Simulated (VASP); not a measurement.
# MgSi3N (Pm-3m) in VASP: notebook

The runs below take MgSi3N through relaxation of cell and atoms, single point, with PBE.

Program: VASP 6.6.1. These are calculated values, not measurements. Logs are shortened: lines on timing, memory, paths and dates and some standing lists are left out, and cuts for length are marked.

### Step 1. The cell of the first run

The structure is cubic, space group Pm-3m (No. 221). Conventional cell: a = 4.156 Å, b = 4.156 Å, c = 4.156 Å, α = 90.00°, β = 90.00°, γ = 90.00°. Within 3.9 Å of Mg (site symmetry m-3m) lie 12 Si at 2.94 Å and 8 N at 3.60 Å. Within 2.8 Å of Si (site symmetry 4/mmm) lie 2 N at 2.08 Å. Within 2.8 Å of N (site symmetry m-3m) lie 6 Si at 2.08 Å.

The cell was generated, and may not be a known phase.

### Step 2. Relaxation of cell and atoms, PBE

INCAR

```
SYSTEM = MgSi3N
  PREC = Accurate
  ENCUT = 600
  EDIFF = 1E-7
  ISMEAR = 0
  SIGMA = 0.1
  LREAL = .FALSE.
  LASPH = .TRUE.
  NELM = 120
  ALGO = Normal
  ISIF = 3
  LWAVE = .FALSE.
  LCHARG = .FALSE.
  GGA = PE
  IBRION = 2
  NSW = 100
  EDIFFG = -0.01
  GGA_COMPAT = .FALSE.
  NELMIN = 4
```

KPOINTS

```
regular mesh
0
G
  10 10 10
  0 0 0
```

POSCAR

```
MgSi3N
1.0
    4.1564105385      0.0000000000      0.0000000000
    0.0000000000      4.1564105385      0.0000000000
    0.0000000000      0.0000000000      4.1564105385
Mg Si N
1 3 1
Direct
    0.0000000000      0.0000000000      0.0000000000
    0.0000000000      0.5000000000      0.5000000000
    0.5000000000      0.0000000000      0.5000000000
    0.5000000000      0.5000000000      0.0000000000
    0.5000000000      0.5000000000      0.5000000000
```

Potentials or basis: VASP PAW PBE potentials, release 64 (Mg, Si, N).

Command:

```
cat potpaw_PBE.64/Mg/POTCAR potpaw_PBE.64/Si/POTCAR potpaw_PBE.64/N/POTCAR > POTCAR
mpirun -np 1 vasp_std > vasp.out
```

OUTCAR:

```text
SYSTEM = MgSi3N
   PREC = Accurate
   ENCUT = 600
   EDIFF = 1E-7
   ISMEAR = 0
   LREAL = .FALSE.
   LASPH = .TRUE.
   NELM = 120
   ISIF = 3
   GGA = PE
   IBRION = 2
   NSW = 100
   EDIFFG = -0.01
   NELMIN = 4

 ion  position               nearest neighbor table
   1  0.000  0.000  0.000-   2 2.94   3 2.94   4 2.94   2 2.94   3 2.94   2 2.94   4 2.94   2 2.94
                             3 2.94   4 2.94   3 2.94   4 2.94
   2  0.000  0.500  0.500-   5 2.08   5 2.08   4 2.94   1 2.94   1 2.94   4 2.94   1 2.94   3 2.94
                             1 2.94   3 2.94   4 2.94   3 2.94   4 2.94   3 2.94
   3  0.500  0.000  0.500-   5 2.08   5 2.08   4 2.94   1 2.94   1 2.94   4 2.94   2 2.94   4 2.94
                             2 2.94   4 2.94   1 2.94   2 2.94   1 2.94   2 2.94
   4  0.500  0.500  0.000-   5 2.08   5 2.08   3 2.94   1 2.94   2 2.94   3 2.94   2 2.94   1 2.94
                             3 2.94   3 2.94   1 2.94   2 2.94   2 2.94   1 2.94
   5  0.500  0.500  0.500-   2 2.08   3 2.08   4 2.08   4 2.08   3 2.08   2 2.08

  LATTYP: Found a simple cubic cell.
 ALAT       =     4.1564105385

  Lattice vectors:

 A1 = (   4.1564105385,   0.0000000000,   0.0000000000)
 A2 = (   0.0000000000,   4.1564105385,   0.0000000000)
 A3 = (   0.0000000000,   0.0000000000,   4.1564105385)

Analysis of symmetry for initial positions (statically):
=====================================================================
 Subroutine PRICEL returns:
 Original cell was already a primitive cell.

 Routine SETGRP: Setting up the symmetry group for a
 simple cubic supercell.

 Subroutine GETGRP returns: Found 48 space group operations
 (whereof 48 operations were pure point group operations)
 out of a pool of 48 trial point group operations.

The static configuration has the point symmetry O_h .

Analysis of symmetry for dynamics (positions and initial velocities):
=====================================================================
 Subroutine PRICEL returns:
 Original cell was already a primitive cell.

 Routine SETGRP: Setting up the symmetry group for a
 simple cubic supercell.

 Subroutine GETGRP returns: Found 48 space group operations
 (whereof 48 operations were pure point group operations)
 out of a pool of 48 trial point group operations.

The dynamic configuration has the point symmetry O_h .

 Subroutine INISYM returns: Found 48 space group operations
 (whereof 48 operations are pure point group operations),
 and found     1 'primitive' translations

----------------------------------------------------------------------------------------

                                     Primitive cell

  volume of cell :      71.8051

  direct lattice vectors                    reciprocal lattice vectors
     4.156410539  0.000000000  0.000000000     0.240592211  0.000000000  0.000000000
     0.000000000  4.156410539  0.000000000     0.000000000  0.240592211  0.000000000
     0.000000000  0.000000000  4.156410539     0.000000000  0.000000000  0.240592211

  length of vectors
     4.156410539  4.156410539  4.156410539     0.240592211  0.240592211  0.240592211

  position of ions in fractional coordinates (direct lattice)
     0.000000000  0.000000000  0.000000000
     0.000000000  0.500000000  0.500000000
     0.500000000  0.000000000  0.500000000
     0.500000000  0.500000000  0.000000000
     0.500000000  0.500000000  0.500000000

  ion indices of the primitive-cell ions
   primitive index   ion index
                 1           1
                 2           2
                 3           3
                 4           4
                 5           5

----------------------------------------------------------------------------------------

 KPOINTS: regular mesh

Automatic generation of k-mesh.
 Grid dimensions read from file:
 generate k-points for:   10   10   10

 Generating k-lattice:

  Cartesian coordinates                     Fractional coordinates (reciprocal lattice)
     0.024059221  0.000000000  0.000000000     0.100000000  0.000000000  0.000000000
     0.000000000  0.024059221  0.000000000     0.000000000  0.100000000  0.000000000
     0.000000000  0.000000000  0.024059221     0.000000000  0.000000000  0.100000000

  Length of vectors
     0.024059221  0.024059221  0.024059221

  Shift w.r.t. Gamma in fractional coordinates (k-lattice)
     0.000000000  0.000000000  0.000000000

 Subroutine IBZKPT returns following result:
 ===========================================

 Found     56 irreducible k-points:

 Following reciprocal coordinates:
            Coordinates               Weight
  0.000000  0.000000  0.000000      1.000000
  0.100000  0.000000  0.000000      6.000000
  0.200000  0.000000  0.000000      6.000000
  0.300000  0.000000  0.000000      6.000000
  0.400000  0.000000  0.000000      6.000000
  0.500000  0.000000  0.000000      3.000000
[... 16 lines left out ...]
  0.200000  0.100000  0.100000     24.000000
  0.300000  0.100000  0.100000     24.000000
 [... further k-points ...]
   k-points           NKPTS =     56   k-points in BZ     NKDIM =     56   number of bands    NBANDS=     13
   number of dos      NEDOS =    301   number of ions     NIONS =      5
   total plane-waves  NPLWV =  46656
   dimension x,y,z NGX =    36 NGY =   36 NGZ =   36
   dimension x,y,z NGXF=    72 NGYF=   72 NGZF=   72
   ions per type =               1   3   1
   NGX,Y,Z   is equivalent  to a cutoff of  14.40, 14.40, 14.40 a.u.
   NGXF,Y,Z  is equivalent  to a cutoff of  28.80, 28.80, 28.80 a.u.
 SYSTEM =  MgSi3N
   PREC   = accura    normal or accurate (medium, high low for compatibility)
   ISTART =      0    job   : 0-new  1-cont  2-samecut
   ICHARG =      2    charge: 1-file 2-atom 10-const
   ISPIN  =      1    spin polarized calculation?
   LNONCOLLINEAR =      F non collinear calculations
   LSORBIT =      F    spin-orbit coupling
   LASPH  =      T    aspherical Exc in radial PAW
   ENCUT  =  600.0 eV  44.10 Ry    6.64 a.u.   8.30  8.30  8.30*2*pi/ulx,y,z
   NELM   =    120;   NELMIN=  4; NELMDL= -5     # of ELM steps
   EDIFF  = 0.1E-06   stopping-criterion for ELM
   LREAL  =      F    real-space projection
   EDIFFG = -.1E-01   stopping-criterion for IOM
   NSW    =    100    number of steps for IOM
   IBRION =      2    ionic relax: 0-MD 1-quasi-New 2-CG
   NFREE  =      1    steps in history (QN), initial steepest desc. (CG)
   ISIF   =      3    stress and relaxation
   ISYM   =      2    0-nonsym 1-usesym 2-fastsym
   POTIM  = 0.5000    time-step for ionic-motion
   TEBEG  =    0.0;   TEEND  =   0.0 temperature during run
   PSTRESS=    0.0 pullay stress
   NELECT =      19.0000    total number of electrons
   NUPDOWN=      -1.0000    fix difference up-down
   EMIN   =  10.00;   EMAX   =-10.00  energy-range for DOS
   EFERMI =   0.00;   METHOD = LEGACY
   ISMEAR =     0;   SIGMA  =   0.10  broadening in eV -4-tet -1-fermi 0-gaus
   EFERMI_NEDOS =   21; number of points for ismear=-14 and -15
   IALGO  =     38    algorithm
   IMIX   =      4    mixing-type and parameters
     AMIX     =   0.40;   BMIX     =  1.00
     AMIX_MAG =   1.60;   BMIX_MAG =  1.00
  volume/ion in A,a.u.               =      14.36        96.91
  Fermi-wavevector in a.u.,A,eV,Ry     =   1.051012  1.986124 15.029347  1.104626
  Thomas-Fermi vector in A             =   2.186038
   LORBIT       =      0    0 simple, 1 ext, 2 COOP (PROOUT), +10 PAW based schemes
   GGA     = PE    functional components
   LHFCALC =     F    Hartree Fock is set to
   AEXX    =    0.0000 exact exchange contribution
   IVDW    =     0    specifies the selected vdW correction
   LEPSILON=     F    determine dielectric tensor
   LRPA    =     F    only Hartree local field effects (RPA)
 conjugate gradient relaxation of ions
 non-spin polarized calculation
 Gauss-broadening in eV      SIGMA  =   0.10
  energy-cutoff  :      600.00
  volume of cell :       71.81
 maximum number of plane-waves:      2440
 NGX is ok and might be reduce to    36
   NGX = 17   NGY = 17   NGZ = 17

 number of electron      19.0000001 magnetization

 Free energy of the ion-electron system (eV)
  ---------------------------------------------------
  ext. energy  EPLUGINS =         0.00000000
  ---------------------------------------------------
  free energy    TOTEN  =       -23.15666867 eV

  energy without entropy =      -23.14422198  energy(sigma->0) =      -23.15044533

 E-fermi :   7.3500     XC(G=0): -10.5850

 val. band max:        7.3332909609   @ k =   0.5000   0.5000   0.1000
 cond. band min:       7.3678523900   @ k =   0.4000   0.4000   0.3000
 fundamental gap:      0.0345614290
 Fermi energy:         7.3499633306

 k-point     1 :       0.0000    0.0000    0.0000
  band No.  band energies     occupation
      1      -9.6343      2.00000
      2      -0.7795      2.00000
      3       0.3761      2.00000
      4       0.3761      2.00000
      5       0.3761      2.00000
      6       2.7279      2.00000
      7       2.7279      2.00000
      8       7.8121      0.00000
      9       7.8121      0.00000
     10       7.8121      0.00000
     11      10.0214      0.00000
     12      10.0214      0.00000
     13      10.0214      0.00000

 k-point     2 :       0.1000    0.0000    0.0000
  band No.  band energies     occupation
      1      -9.6056      2.00000
      2      -1.0853      2.00000
      3       0.3458      2.00000
      4       0.4082      2.00000
      5       0.4082      2.00000
      6       2.7875      2.00000
      7       3.2271      2.00000
      8       7.5672      0.00213
      9       7.6964      0.00000
     10       7.6964      0.00000
     11       9.5359      0.00000
[... 339 lines left out ...]
 k-point    24 :       0.3000    0.1000    0.1000
  band No.  band energies     occupation
      1      -9.3713      2.00000
      2      -2.3012      2.00000
      3      -0.4420      2.00000
      4       0.1253      2.00000
      5       1.8301      2.00000
      6       3.8289      2.00000
      7       4.7725      2.00000
      8       5.9647      2.00000
      9       6.1775      2.00000
     10       7.8454      0.00000
     11       8.3883      0.00000
     12       8.6064      0.00000
     13       9.5296      0.00000

 [... further k-points ...]

------------------------ aborting loop because EDIFF is reached ----------------------------------------

  FORCE on cell =-STRESS in cart. coord.  units (eV):
  Direction    XX          YY          ZZ          XY          YZ          ZX
  --------------------------------------------------------------------------------------
  -------------------------------------------------------------------------------------
  Total        0.0464425      0.0464425      0.0464425      0.0000000      0.0000000      0.0000000
  in kB        1.0362646      1.0362646      1.0362646      0.0000000      0.0000000      0.0000000
  external PRESSURE =       1.0362646 kB  Pullay stress =       0.0000000 kB

 VOLUME and BASIS-vectors are now :
 -----------------------------------------------------------------------------
  energy-cutoff  :      600.00
  volume of cell :       71.81
      direct lattice vectors                 reciprocal lattice vectors
     4.156410539  0.000000000  0.000000000     0.240592211  0.000000000  0.000000000
     0.000000000  4.156410539  0.000000000     0.000000000  0.240592211  0.000000000
     0.000000000  0.000000000  4.156410539     0.000000000  0.000000000  0.240592211

 POSITION                                       TOTAL-FORCE (eV/Angst)
 -----------------------------------------------------------------------------------
      0.00000      0.00000      0.00000         0.000000      0.000000      0.000000
      0.00000      2.07821      2.07821         0.000000      0.000000      0.000000
      2.07821      0.00000      2.07821         0.000000      0.000000      0.000000
      2.07821      2.07821      0.00000         0.000000      0.000000      0.000000
      2.07821      2.07821      2.07821         0.000000      0.000000      0.000000
 -----------------------------------------------------------------------------------
    total drift:                                0.000000      0.000000      0.000000

  FREE ENERGIE OF THE ION-ELECTRON SYSTEM (eV)
  ---------------------------------------------------
  free  energy   TOTEN  =       -23.1566686725 eV

  energy  without entropy=      -23.1442219783  energy(sigma->0) =      -23.15044533

 reached required accuracy - stopping structural energy minimisation
```

Wall time 80 s (1 thread of Intel Xeon 8481C, shared host); peak memory 0.25 GiB.

Results:

| Quantity | Value |
| --- | --- |
| Free energy | -23.1567 eV |
| Pressure after relaxing | 0.1 GPa |
| Band gap on the k mesh | zero (an odd number of electrons rules out a gap without spin polarisation) |

Final structure:
```cif
data_structure
_symmetry_space_group_name_H-M 'P 1'
_symmetry_Int_Tables_number 1
_cell_length_a 4.1564
_cell_length_b 4.1564
_cell_length_c 4.1564
_cell_angle_alpha 90.000
_cell_angle_beta 90.000
_cell_angle_gamma 90.000
_cell_volume 71.81
loop_
_atom_site_label
_atom_site_type_symbol
_atom_site_fract_x
_atom_site_fract_y
_atom_site_fract_z
_atom_site_occupancy
Mg1 Mg 0.00000 0.00000 0.00000 1
Si1 Si 0.00000 0.50000 0.50000 1
Si2 Si 0.50000 0.00000 0.50000 1
Si3 Si 0.50000 0.50000 0.00000 1
N1 N 0.50000 0.50000 0.50000 1
```

Caveat: the relaxation stopped at its first step, so nothing moved; an odd number of electrons without spin polarisation forces a metal; a magnetic or distorted state may lie lower.

(Continued in part 2 of 2.)

The gap in the log of VASP goes by the Fermi energy; the results here count the filled bands.